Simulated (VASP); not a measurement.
Set up this calculation in VASP 6.6.1, as the native input.

| Property | Result |
| --- | --- |
| Task | single point |
| Functional | PBEsol |
| Potentials or basis | VASP PAW PBE potentials, release 64 (Si, Ni) |
| Cutoff | 520 eV |
| k mesh | 14 × 14 × 14 |
| Occupations | gaussian, width 0.15 eV |
| Spin | no spin polarisation |
| Dipole correction | no |
| Further INCAR settings | ALGO = Fast; EDIFF = 1e-06; NBANDS = 25 |

The structure of SiNi3 lies in POSCAR:

```
SiNi3
1.0
    3.4612457436      0.0000000000      0.0389390146
    0.0000000000      3.4612457436      0.0000000000
    0.0389390146      0.0000000000      3.4612457436
Si Ni
1 3
Direct
    0.0000000000      0.0000000000      0.0000000000
    0.0000000000      0.5000000000      0.5000000000
    0.5000000000      0.0000000000      0.5000000000
    0.5000000000      0.5000000000      0.0000000000
```

This cell differs from its parent crystal: strain +0.0225 x Voigt [0, 0, 0, 0, 1, 0].

The input as run:

INCAR

```
SYSTEM = SiNi3
ALGO = Fast
EDIFF = 1E-6
ENCUT = 520
GGA = PS
ISIF = 2
ISMEAR = 0
LASPH = .TRUE.
LCHARG = .FALSE.
LREAL = .FALSE.
LWAVE = .FALSE.
NBANDS = 25
NELM = 60
PREC = Accurate
SIGMA = 0.15
```

KPOINTS

```
k-points
0
G
  14 14 14
  0 0 0
```

Potentials or basis: VASP PAW PBE potentials, release 64 (Si, Ni).

Command:

```sh
$ cat potpaw_PBE.64/Si/POTCAR potpaw_PBE.64/Ni/POTCAR > POTCAR
$ mpirun -np 1 vasp_std > vasp.out
```

Results of the run:

| Quantity | Value |
| --- | --- |
| Pressure | 0.1 GPa |
| Band gap on the k mesh | zero (bands 17 and 18 overlap by 0.26 eV) |

Caveat: the cell differs from its parent crystal (strain +0.0225 x Voigt [0, 0, 0, 0, 1, 0]); the PAW data sets were made with another functional, which shifts forces and pressure a little.

Wall time 14 min on 1 thread of Intel Xeon 8259CL, on a shared host, peak memory 0.47 GiB.
